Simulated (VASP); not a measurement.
C, 2 atoms in the cell. The structure is cubic, space group Fd-3m (No. 227). The conventional cell has a = 3.567 Å, b = 3.567 Å, c = 3.567 Å, α = 90.00°, β = 90.00°, γ = 90.00°. Within 2.1 Å of C (site symmetry -43m) lie 4 C at 1.54 Å. 

* Program: VASP 6.6.1
* Task: G0W0 quasiparticle levels
* Functional: PBEsol
* Potentials or basis: VASP PAW PBE potentials, release 64 (C_GW)
* Cutoff: 500 eV
* k mesh: 7 × 7 × 7
* Occupations: gaussian, width 0.01 eV
* Spin: no spin polarisation
* Dipole correction: no
* GW scheme: G0W0
* GW iterations: 1
* Cutoff of the response function: 120
* Frequency points: 48
* Empty bands: 40
* Further INCAR settings: ALGO = EVGW0; EDIFF = 1e-08; NBANDS = 44

Potentials or basis: VASP PAW PBE potentials, release 64 (C_GW).

Run with:

```sh
$ cat potpaw_PBE.64/C_GW/POTCAR > POTCAR
$ cp INCAR.step1 INCAR
$ mpirun -np 1 vasp_std > vasp.out
$ cp INCAR.step2 INCAR
$ mpirun -np 1 vasp_std > vasp.out
$ cp INCAR.step3 INCAR
$ mpirun -np 1 vasp_std > vasp.out
```

Hardware: 1 thread of Intel Xeon 6975P-C, on a shared host.

Question: Estimate the wall time of this run.

Answer: It took 72 s on 1 thread of Intel Xeon 6975P-C, on a shared host, peak memory 0.25 GiB. Counts: k points 20.
